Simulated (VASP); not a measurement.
# ScS4 (Amm2) in VASP: single point with PBE

Aim: the single point of ScS4 with PBE.

Program: VASP 6.6.1. These are calculated values, not measurements. Logs are shortened: lines on timing, memory, paths and dates and some standing lists are left out, and cuts for length are marked.

## 1. The cell of the first run

The structure is orthorhombic, space group Amm2 (No. 38). The conventional cell has a = 6.270 Å, b = 7.106 Å, c = 6.707 Å, α = 90.00°, β = 90.00°, γ = 90.00°. Within 3.4 Å of Sc (site symmetry mm2) lie 8 S at 2.55 to 2.78 Å. S (site symmetry 1) has 1 S at 2.07 Å and 2 Sc at 2.55 to 2.78 Å within 2.8 Å.

The cell was generated, and may not be a known phase.

## 2. Single point, PBE

INCAR

```
SYSTEM = ScS4
ALGO     = Normal         ! electronic algorithm
EDIFF    = 1E-6           ! SCF threshold, eV
ENCUT    = 500            ! plane-wave cutoff, eV
GGA      = PE             ! functional
GGA_COMPAT= .False.      
ISIF     = 2              ! what is computed and relaxed
ISMEAR   = 0              ! smearing method
LASPH    = .True.         ! aspherical terms in the spheres
LCHARG   = .True.         ! write CHGCAR
LELF     = .True.         ! ELF
LREAL    = .False.        ! projectors in reciprocal space
LVHAR    = .True.       
LWAVE    = .False.        ! write WAVECAR
NBANDS   = 26             ! bands
NELM     = 120            ! most SCF steps
PREC     = Accurate       ! precision mode
SIGMA    = 0.2            ! smearing width, eV
```

KPOINTS

```
k-points
0
Gamma
  3 4 4
  0 0 0
```

POSCAR

```
ScS4
1.0
    6.2703606783      0.0000000000      0.0000000000
    0.0000000000      3.5530338389      3.3536533299
    0.0000000000     -3.5530338389      3.3536533299
Sc S
1 4
Direct
    0.5000000000      0.4760988034      0.4760988034
    0.3350167750      0.4253367819      0.9478126464
    0.6649832250      0.9478126464      0.4253367819
    0.3350167750      0.9478126464      0.4253367819
    0.6649832250      0.4253367819      0.9478126464
```

Potentials or basis: VASP PAW PBE potentials, release 64 (Sc_sv, S).

The run is started by

```bash
> cat potpaw_PBE.64/Sc_sv/POTCAR potpaw_PBE.64/S/POTCAR > POTCAR
> mpirun -np 1 vasp_std > vasp.out
```

OUTCAR:

```text
SYSTEM = ScS4
   EDIFF = 1E-6
   ENCUT = 500
   GGA = PE
   ISIF = 2
   ISMEAR = 0
   LASPH = .True.
   LREAL = .False.
   NELM = 120
   PREC = Accurate

 ion  position               nearest neighbor table
   1  0.500  0.476  0.476-   2 2.55   3 2.55   4 2.55   5 2.55   2 2.78   5 2.78   3 2.78   4 2.78

   2  0.335  0.425  0.948-   5 2.07   1 2.55   1 2.78
   3  0.665  0.948  0.425-   4 2.07   1 2.55   1 2.78
   4  0.335  0.948  0.425-   3 2.07   1 2.55   1 2.78
   5  0.665  0.425  0.948-   2 2.07   1 2.55   1 2.78

  LATTYP: Found a base centered orthorhombic cell.
 ALAT       =     6.7073066598
 B/A-ratio  =     1.0594517350
 C/A-ratio  =     0.9348552253

  Lattice vectors:

 A1 = (   0.0000000000,   3.5530338389,   3.3536533299)
 A2 = (   0.0000000000,  -3.5530338389,   3.3536533299)
 A3 = (   6.2703606783,   0.0000000000,   0.0000000000)

Analysis of symmetry for initial positions (statically):
=====================================================================
 Subroutine PRICEL returns:
 Original cell was already a primitive cell.

 Routine SETGRP: Setting up the symmetry group for a
 base centered orthorhombic supercell.

 Subroutine GETGRP returns: Found  4 space group operations
 (whereof  4 operations were pure point group operations)
 out of a pool of  8 trial point group operations.

The static configuration has the point symmetry C_2v.

Analysis of symmetry for dynamics (positions and initial velocities):
=====================================================================
 Subroutine PRICEL returns:
 Original cell was already a primitive cell.

 Routine SETGRP: Setting up the symmetry group for a
 base centered orthorhombic supercell.

 Subroutine GETGRP returns: Found  4 space group operations
 (whereof  4 operations were pure point group operations)
 out of a pool of  8 trial point group operations.

The dynamic configuration has the point symmetry C_2v.

 Subroutine INISYM returns: Found  4 space group operations
 (whereof  4 operations are pure point group operations),
 and found     1 'primitive' translations

----------------------------------------------------------------------------------------

                                     Primitive cell

  volume of cell :     149.4308

  direct lattice vectors                    reciprocal lattice vectors
     6.270360678  0.000000000  0.000000000     0.159480459  0.000000000  0.000000000
     0.000000000  3.553033839  3.353653330     0.000000000  0.140724807  0.149091141
     0.000000000 -3.553033839  3.353653330     0.000000000 -0.140724807  0.149091141

  length of vectors
     6.270360678  4.885799844  4.885799844     0.159480459  0.205016193  0.205016193

  position of ions in fractional coordinates (direct lattice)
     0.500000000  0.476098803  0.476098803
     0.335016775  0.425336782  0.947812646
     0.664983225  0.947812646  0.425336782
     0.335016775  0.947812646  0.425336782
     0.664983225  0.425336782  0.947812646

  ion indices of the primitive-cell ions
   primitive index   ion index
                 1           1
                 2           2
                 3           3
                 4           4
                 5           5

----------------------------------------------------------------------------------------

 KPOINTS: k-points

Automatic generation of k-mesh.
 Grid dimensions read from file:
 generate k-points for:    3    4    4

 Generating k-lattice:

  Cartesian coordinates                     Fractional coordinates (reciprocal lattice)
     0.053160153  0.000000000  0.000000000     0.333333333  0.000000000  0.000000000
     0.000000000  0.035181202  0.037272785     0.000000000  0.250000000  0.000000000
     0.000000000 -0.035181202  0.037272785     0.000000000  0.000000000  0.250000000

  Length of vectors
     0.053160153  0.051254048  0.051254048

  Shift w.r.t. Gamma in fractional coordinates (k-lattice)
     0.000000000  0.000000000  0.000000000

 Subroutine IBZKPT returns following result:
 ===========================================

 Found     14 irreducible k-points:

 Following reciprocal coordinates:
            Coordinates               Weight
  0.000000  0.000000  0.000000      1.000000
  0.333333  0.000000  0.000000      2.000000
  0.000000  0.250000  0.000000      4.000000
  0.333333  0.250000  0.000000      8.000000
  0.000000  0.500000  0.000000      2.000000
  0.333333  0.500000  0.000000      4.000000
  0.000000  0.250000  0.250000      2.000000
  0.333333  0.250000  0.250000      4.000000
  0.000000  0.500000  0.250000      4.000000
  0.333333  0.500000  0.250000      8.000000
  0.000000 -0.250000  0.250000      2.000000
  0.333333 -0.250000  0.250000      4.000000
  0.000000  0.500000  0.500000      1.000000
  0.333333  0.500000  0.500000      2.000000
   k-points           NKPTS =     14   k-points in BZ     NKDIM =     14   number of bands    NBANDS=     26
   number of dos      NEDOS =    301   number of ions     NIONS =      5
   total plane-waves  NPLWV =  62208
   dimension x,y,z NGX =    48 NGY =   36 NGZ =   36
   dimension x,y,z NGXF=    96 NGYF=   72 NGZF=   72
   ions per type =               1   4
   NGX,Y,Z   is equivalent  to a cutoff of  12.73, 12.25, 12.25 a.u.
   NGXF,Y,Z  is equivalent  to a cutoff of  25.45, 24.50, 24.50 a.u.
 SYSTEM =  ScS4
   PREC   = accura    normal or accurate (medium, high low for compatibility)
   ISTART =      0    job   : 0-new  1-cont  2-samecut
   ICHARG =      2    charge: 1-file 2-atom 10-const
   ISPIN  =      1    spin polarized calculation?
   LNONCOLLINEAR =      F non collinear calculations
   LSORBIT =      F    spin-orbit coupling
   LASPH  =      T    aspherical Exc in radial PAW
   ENCUT  =  500.0 eV  36.75 Ry    6.06 a.u.  11.43  8.91  8.91*2*pi/ulx,y,z
   NELM   =    120;   NELMIN=  2; NELMDL= -5     # of ELM steps
   EDIFF  = 0.1E-05   stopping-criterion for ELM
   LREAL  =      F    real-space projection
   EDIFFG = 0.1E-04   stopping-criterion for IOM
   NSW    =      0    number of steps for IOM
   IBRION =     -1    ionic relax: 0-MD 1-quasi-New 2-CG
   NFREE  =      0    steps in history (QN), initial steepest desc. (CG)
   ISIF   =      2    stress and relaxation
   ISYM   =      2    0-nonsym 1-usesym 2-fastsym
   POTIM  = 0.5000    time-step for ionic-motion
   TEBEG  =    0.0;   TEEND  =   0.0 temperature during run
   PSTRESS=    0.0 pullay stress
   NELECT =      35.0000    total number of electrons
   NUPDOWN=      -1.0000    fix difference up-down
   EMIN   =  10.00;   EMAX   =-10.00  energy-range for DOS
   EFERMI =   0.00;   METHOD = LEGACY
   ISMEAR =     0;   SIGMA  =   0.20  broadening in eV -4-tet -1-fermi 0-gaus
   EFERMI_NEDOS =   21; number of points for ismear=-14 and -15
   IALGO  =     38    algorithm
   IMIX   =      4    mixing-type and parameters
     AMIX     =   0.40;   BMIX     =  1.00
     AMIX_MAG =   1.60;   BMIX_MAG =  1.00
  volume/ion in A,a.u.               =      29.89       201.68
  Fermi-wavevector in a.u.,A,eV,Ry     =   1.009139  1.906996 13.855640  1.018361
  Thomas-Fermi vector in A             =   2.142049
   LORBIT       =      0    0 simple, 1 ext, 2 COOP (PROOUT), +10 PAW based schemes
   GGA     = PE    functional components
   LHFCALC =     F    Hartree Fock is set to
   AEXX    =    0.0000 exact exchange contribution
   IVDW    =     0    specifies the selected vdW correction
   LEPSILON=     F    determine dielectric tensor
   LRPA    =     F    only Hartree local field effects (RPA)
 non-spin polarized calculation
 Gauss-broadening in eV      SIGMA  =   0.20
  energy-cutoff  :      500.00
  volume of cell :      149.43
 maximum number of plane-waves:      3817
 NGX is ok and might be reduce to    48

 number of electron      35.0000002 magnetization

 Free energy of the ion-electron system (eV)
  ---------------------------------------------------
  ext. energy  EPLUGINS =         0.00000000
  ---------------------------------------------------
  free energy    TOTEN  =       -25.85385063 eV

  energy without entropy =      -25.81374726  energy(sigma->0) =      -25.83379894

 E-fermi :   2.0374     XC(G=0):  -7.5533

 val. band max:        2.0290906241   @ k =   0.0000   0.2500   0.2500
 cond. band min:       2.1315310218   @ k =   0.3333   0.0000   0.0000
 fundamental gap:      0.1024403977
 Fermi energy:         2.0374475009

 k-point     1 :       0.0000    0.0000    0.0000
  band No.  band energies     occupation
      1     -48.4880      2.00000
      2     -27.1561      2.00000
      3     -27.1392      2.00000
      4     -27.0701      2.00000
      5     -13.8299      2.00000
      6     -13.0590      2.00000
[... 18 lines left out ...]
     25       5.4672      0.00000
     26       6.0298      0.00000

 k-point     2 :       0.3333    0.0000    0.0000
  band No.  band energies     occupation
      1     -48.4880      2.00000
      2     -27.1561      2.00000
      3     -27.1392      2.00000
      4     -27.0701      2.00000
      5     -13.8190      2.00000
      6     -13.0517      2.00000
[... 18 lines left out ...]
     25       5.4180      0.00000
     26       5.8703      0.00000

 k-point     3 :       0.0000    0.2500    0.0000
  band No.  band energies     occupation
      1     -48.4880      2.00000
      2     -27.1600      2.00000
      3     -27.1421      2.00000
      4     -27.0696      2.00000
      5     -13.6857      2.00000
      6     -13.1201      2.00000
[... 18 lines left out ...]
     25       5.8781      0.00000
     26       6.5324      0.00000

 k-point     4 :       0.3333    0.2500    0.0000
  band No.  band energies     occupation
      1     -48.4880      2.00000
      2     -27.1600      2.00000
      3     -27.1421      2.00000
      4     -27.0696      2.00000
      5     -13.6751      2.00000
      6     -13.1122      2.00000
[... 18 lines left out ...]
     25       5.7082      0.00000
     26       6.6253      0.00000

 k-point     5 :       0.0000    0.5000    0.0000
  band No.  band energies     occupation
      1     -48.4879      2.00000
      2     -27.1650      2.00000
      3     -27.1437      2.00000
      4     -27.0691      2.00000
      5     -13.4656      2.00000
      6     -13.2553      2.00000
[... 18 lines left out ...]
     25       5.8449      0.00000
     26       7.4600      0.00000

 k-point     6 :       0.3333    0.5000    0.0000
  band No.  band energies     occupation
      1     -48.4879      2.00000
      2     -27.1650      2.00000
      3     -27.1437      2.00000
      4     -27.0691      2.00000
      5     -13.4564      2.00000
      6     -13.2458      2.00000
[... 137 lines left out ...]
 k-point    11 :       0.0000   -0.2500    0.2500
  band No.  band energies     occupation
      1     -48.4879      2.00000
      2     -27.1624      2.00000
      3     -27.1464      2.00000
      4     -27.0691      2.00000
      5     -13.5845      2.00000
      6     -13.1166      2.00000
[... 18 lines left out ...]
     25       5.8284      0.00000
     26       6.8953      0.00000

 k-point    12 :       0.3333   -0.2500    0.2500
  band No.  band energies     occupation
      1     -48.4879      2.00000
      2     -27.1623      2.00000
      3     -27.1464      2.00000
      4     -27.0691      2.00000
      5     -13.5742      2.00000
      6     -13.1084      2.00000
[... 18 lines left out ...]
     25       5.4561      0.00000
     26       7.0189      0.00000

 k-point    13 :       0.0000    0.5000    0.5000
  band No.  band energies     occupation
      1     -48.4877      2.00000
      2     -27.1685      2.00000
      3     -27.1536      2.00000
      4     -27.0681      2.00000
      5     -13.3040      2.00000
      6     -13.1815      2.00000
[... 18 lines left out ...]
     25       5.6830      0.00000
     26       7.1614      0.00000

 k-point    14 :       0.3333    0.5000    0.5000
  band No.  band energies     occupation
      1     -48.4877      2.00000
      2     -27.1685      2.00000
      3     -27.1536      2.00000
      4     -27.0681      2.00000
      5     -13.2945      2.00000
      6     -13.1724      2.00000
[... 18 lines left out ...]
     25       5.4579      0.00000
     26       7.7519      0.00000

------------------------ aborting loop because EDIFF is reached ----------------------------------------

  FORCE on cell =-STRESS in cart. coord.  units (eV):
  Direction    XX          YY          ZZ          XY          YZ          ZX
  --------------------------------------------------------------------------------------
  -------------------------------------------------------------------------------------
  Total       -0.5364578     -0.0181972     -0.2897747      0.0000000      0.0000000      0.0000000
  in kB       -5.7518307     -0.1951085     -3.1069264      0.0000000      0.0000000      0.0000000
  external PRESSURE =      -3.0179552 kB  Pullay stress =       0.0000000 kB

 VOLUME and BASIS-vectors are now :
 -----------------------------------------------------------------------------
  energy-cutoff  :      500.00
  volume of cell :      149.43
      direct lattice vectors                 reciprocal lattice vectors
     6.270360678  0.000000000  0.000000000     0.159480459  0.000000000  0.000000000
     0.000000000  3.553033839  3.353653330     0.000000000  0.140724807  0.149091141
     0.000000000 -3.553033839  3.353653330     0.000000000 -0.140724807  0.149091141

 POSITION                                       TOTAL-FORCE (eV/Angst)
 -----------------------------------------------------------------------------------
      3.13518      0.00000      3.19334         0.000000      0.000000     -0.033021
      2.10068     -1.85637      4.60507         0.105921     -0.009916      0.008255
      4.16968      1.85637      4.60507        -0.105921      0.009916      0.008255
      2.10068      1.85637      4.60507         0.105921      0.009916      0.008255
      4.16968     -1.85637      4.60507        -0.105921     -0.009916      0.008255
 -----------------------------------------------------------------------------------
    total drift:                                0.000000     -0.000000      0.000186

  FREE ENERGIE OF THE ION-ELECTRON SYSTEM (eV)
  ---------------------------------------------------
  free  energy   TOTEN  =       -25.8538506331 eV

  energy  without entropy=      -25.8137472551  energy(sigma->0) =      -25.83379894
```

Wall time 54 s (1 thread of Intel Xeon 8481C, shared host); peak memory 0.25 GiB.

Results:

```
Free energy            : -25.8539 eV
Pressure               : -0.3 GPa
Largest force          : 0.107 eV/Å
Band gap on the k mesh : zero (an odd number of electrons rules out a gap without spin polarisation)
```

Forces on the atoms (eV/Å):
```
Sc   0.000  0.000 -0.033
S    0.106 -0.010  0.008
S   -0.106  0.010  0.008
S    0.106  0.010  0.008
S   -0.106 -0.010  0.008
```

Stress tensor (GPa, compression positive):
```
-0.58  0.00  0.00
 0.00 -0.02  0.00
 0.00  0.00 -0.31
```

Levels at points of the mesh, in eV from the Fermi level:
| k point | band 15 | band 16 | band 17 | band 18 | band 19 | band 20 |
| --- | --- | --- | --- | --- | --- | --- |
| (0.00, 0.00, 0.00) | -2.96 | -2.66 | -0.44 | 0.14 | 0.78 | 1.58 |
| (0.00, 0.50, 0.00) | -2.89 | -1.72 | -0.94 | -0.82 | 1.05 | 1.27 |
| (0.00, 0.50, 0.50) | -2.19 | -2.03 | -0.50 | 0.63 | 0.75 | 1.16 |

Caveat: this functional lacks dispersion, which binds layers or chains, so the pressure and a relaxed spacing across them are unreliable; an odd number of electrons without spin polarisation forces a metal; a magnetic or distorted state may lie lower.

The gap in the log of VASP goes by the Fermi energy; the results here count the filled bands.